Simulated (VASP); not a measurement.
Write the native input for VASP 6.6.1 that does the following.

| Item | Value |
| --- | --- |
| Task | single point |
| Functional | LDA |
| Potentials or basis | VASP PAW LDA potentials, release 64 (As) |
| Cutoff | 500 eV |
| k mesh | 15 × 15 × 8 |
| Occupations | fermi-dirac, width 0.08 eV |
| Spin | no spin polarisation |
| Dipole correction | no |
| Further INCAR settings | ALGO = Normal; EDIFF = 1e-06; NBANDS = 12 |

The structure of As lies in POSCAR:

```
As
1.0
    2.9825924270      0.0000000000      0.0000000000
   -1.4912962135      2.5830008109      0.0000000000
    0.0000000000      0.0000000000      5.0049184993
As
2
Direct
    0.3333333333      0.6666666667      0.2500000000
    0.6666666667      0.3333333333      0.7500000000
```

This isn't the form of As at room conditions, which is rhombohedral.

One way to write it, as run:

INCAR

```
SYSTEM = As
PREC = Accurate ; ENCUT = 500
EDIFF = 1E-6 ; ISMEAR = -1
SIGMA = 0.08 ; LREAL = .False.
LASPH = .True. ; NELM = 120
ALGO = Normal ; ISIF = 2
LWAVE = .False. ; LCHARG = .False.
GGA = CA ; NBANDS = 12
GGA_COMPAT = .False.
```

KPOINTS

```
Automatic mesh
0
Gamma
  15 15 8
  0 0 0
```

Potentials or basis: VASP PAW LDA potentials, release 64 (As).

Launch:

```sh
$ cat potpaw_LDA.64/As/POTCAR > POTCAR
$ mpirun -np 1 vasp_std > vasp.out
```

Results of the run:

- Pressure: -5.1 GPa
- Band gap on the k mesh: zero (bands 5 and 6 overlap by 8.62 eV)

Caveat: the cell stands under tension.

Wall time 34 s on 1 thread of Intel Xeon 8481C (shared host), peak memory 0.17 GiB.
